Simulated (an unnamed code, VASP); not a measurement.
## InGaP2: VASP beside the unnamed code

The input POSCAR:

```
InGaP2
1.0
    3.9202392817      0.0000000000      0.0000000000
    0.0000000000      3.9202392817      0.0000000000
    0.0000000000      0.0000000000      5.7125965219
Ga P In
1 2 1
Direct
    0.0000000000      0.0000000000      0.0000000000
    0.0000000000      0.5000000000      0.2281875850
    0.5000000000      0.0000000000      0.7718124150
    0.5000000000      0.5000000000      0.5000000000
```

Contents of INCAR.step1:

```
PREC     = Accurate       # precision mode
ENCUT    = 520            # plane-wave cutoff, eV
EDIFF    = 1E-5           # SCF threshold, eV
ISMEAR   = 0              # smearing method
SIGMA    = 0.01           # smearing width, eV
LREAL    = F              # projectors in reciprocal space
LASPH    = T              # aspherical terms in the spheres
NELM     = 100            # most SCF steps
ALGO     = Normal         # electronic algorithm
ISIF     = 2              # what is computed and relaxed
LWAVE    = T              # write WAVECAR
NBANDS   = 26             # bands
GGA      = PE             # functional
```

File INCAR.step2:

```
PREC     = Accurate       # precision mode
ENCUT    = 520            # plane-wave cutoff, eV
EDIFF    = 1E-6           # SCF threshold, eV
ISMEAR   = 0              # smearing method
SIGMA    = 0.01           # smearing width, eV
LREAL    = F              # projectors in reciprocal space
LASPH    = T              # aspherical terms in the spheres
NELM     = 100            # most SCF steps
ALGO     = Normal         # electronic algorithm
ISIF     = 2              # what is computed and relaxed
LWAVE    = F              # write WAVECAR
LCHARG   = T              # write CHGCAR
GGA      = PE             # functional
LHFCALC  = T              # exact exchange
HFSCREEN = 0.2079         # screening, 1/A
PRECFOCK = Normal       
LELF     = T              # ELF
LVHAR    = T            
NBANDS   = 26             # bands
ISTART   = 1
```

The input KPOINTS:

```
Automatic mesh
0
Gamma
  4 4 4
```

Input for the unnamed code:

```yaml
crystal:
  lattice:
    - [3.9202392817, 0.0, 0.0]
    - [0.0, 3.9202392817, 0.0]
    - [0.0, 0.0, 5.7125965219]
  atoms:
    - { symbol: Ga, position: [0.0, 0.0, 0.0] }
    - { symbol: P, position: [0.0, 0.5, 0.228187585] }
    - { symbol: In, position: [0.5, 0.5, 0.5] }
    - { symbol: P, position: [0.5, 0.0, 0.771812415] }
kpoints:
  mp_grid: { grid: [4, 4, 4] }
  band_path:
    path:
      - [0.0, 0.0, 0.0]
      - [0.0, 0.5, 0.0]
      - [0.5, 0.5, 0.0]
      - [0.0, 0.0, 0.5]
      - [0.0, 0.5, 0.5]
      - [0.5, 0.5, 0.5]
    npoints: 1
hamiltonian:
  xc: hse06
scf:
  occupations: { method: fixed }
  n_extra_bands: 5
output:
  forces: true
  stress: true
  eigenvalues: true
  write_density: true
  write_potential: true
  elf: true
  volumetric_format: npy
```

Change from the starting cell: biaxial_xy strain -2.1%.

Alike in both runs: task single point; functional HSE06; k mesh 4 × 4 × 4; no spin polarisation.

|  | VASP | unnamed code |
| --- | --- | --- |
| version | VASP 6.6.1 | unnamed code |
| potentials or method | VASP PAW PBE potentials, release 64 (Ga_d, P, In_d) | plane waves, PAW |
| plane-wave cutoff (eV) | 520 | 420 |
| occupations | gaussian, width 0.01 eV | fixed |
| valence electrons in the cell | 36 | 36 |

The unnamed code gave:

```
gap on the k mesh at the Fermi level (eV) : 2.02
pressure (GPa)                            : 3.8
rms of the force components (eV/Å)        : 0.026
```

Question: What did VASP give for the same quantities?

Answer: gap on the k mesh at the Fermi level (eV): 2.02; pressure (GPa): 3.7; rms of the force components (eV/Å): 0.024.

The unnamed code's warnings: stress exchange threshold loose, stress scf threshold loose.

Cost of the runs:

|  | VASP | unnamed code |
| --- | --- | --- |
| wall time | not given | 86 s |
| run on | 1 core | 4 threads |
| processor | AMD EPYC 9R45 (Zen 5) | not recorded |
| launch command | `mpirun -np 1 vasp_std > vasp.out` | `dft run input.yaml --threads 4 --pin off --max-ram 3686MiB --backend cpu --events-out ev --progress --plain --runs-dir out` |

Each time is that of a single run on a host shared with other jobs, which can slow it. A run may also have computed things that aren't shown. The unnamed code was a development build.
